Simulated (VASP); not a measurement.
**BeS: G0W0 quasiparticle levels with PBE**

The system is BeS.

```
CELL_PARAMETERS angstrom
3.30024 0.00000 0.00000
-1.65012 2.85809 0.00000
0.00000 0.00000 5.25522
ATOMIC_POSITIONS crystal
Be 0.00000 0.00000 0.00000
Be 0.00000 0.00000 0.50000
S 0.33333 0.66667 0.25000
S 0.66667 0.33333 0.75000
```

- Program: VASP 6.6.1
- Task: G0W0 quasiparticle levels
- Functional: PBE
- Potentials or basis: VASP PAW PBE potentials, release 64 (Be_GW, S_GW)
- Cutoff: 500 eV
- k mesh: 6 × 6 × 2
- Occupations: gaussian, width 0.01 eV
- Spin: no spin polarisation
- Dipole correction: no
- GW scheme: G0W0
- GW iterations: 1
- Cutoff of the response function: 60
- Frequency points: 48
- Empty bands: 129
- Further INCAR settings: ALGO = EVGW0; EDIFF = 1e-08; NBANDS = 137

* Quasiparticle gap: 1.97 eV
* Least direct quasiparticle gap: 4.18 eV
* Band gap of the starting levels on the mesh: 1.45 eV
* Least direct gap of the starting levels on the mesh: 3.45 eV

It took 4.4 min on 1 thread of Intel(R) Xeon(R) Platinum 8488C (Sapphire Rapids), on a shared host, peak memory 0.68 GiB.

Caveat: the k points lie up to 0.60 Å⁻¹ apart; bands, screening cutoff and mesh are small and nothing is extrapolated, so the quasiparticle values aren't converged.
